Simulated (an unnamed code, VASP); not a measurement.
**One calculation of BeTe, two programs**

```
CELL_PARAMETERS angstrom
0.00000 2.83146 2.83146
2.83146 0.00000 2.83146
2.83146 2.83146 0.00000
ATOMIC_POSITIONS crystal
Be 0.00000 0.00000 0.00000
Te 0.25000 0.25000 0.25000
```

Alike in both runs: task relaxation of cell and atoms; functional PBE; k mesh 8 × 8 × 8; occupations gaussian, width 0.02 eV; no spin polarisation.

|  | VASP | unnamed code |
| --- | --- | --- |
| version | VASP 6.6.1 | unnamed code |
| potentials or method | VASP PAW PBE potentials, release 64 (Be, Te) | scalar-relativistic, plane waves, PAW |
| plane-wave cutoff (eV) | 600 | 420 |
| valence electrons in the cell | 8 | 18 |

```tsv
	VASP	unnamed code	unnamed code less VASP
gap on the k mesh at the Fermi level, each at its own relaxed structure (eV)	2.02	2.03	+0.009
relaxed volume (Å³/atom)	22.76	22.72	-0.047
relaxed length of the cell vector where the two differ most in proportion (Å)	4.008	4.005	-0.0028
```

VASP's potentials hold 8 valence electrons a cell and the unnamed code's 18, so a difference there can come from the potentials and not from the codes.

Spin-orbit coupling is off throughout.

Run times:

- unnamed code: 6.1 s of wall time on 4 threads of an Intel Xeon at 2.5 GHz (Skylake/Cascade Lake), started by `dft run input.yaml --threads 4 --pin off --max-ram 10240MiB --backend cpu --events-out ev --progress --plain --runs-dir out`.

Each run was timed once on a host shared with other jobs, which can slow it. The unnamed code's time covers its whole relaxation, of 3 steps. The unnamed code was a development build. These times show the scale of the cost.
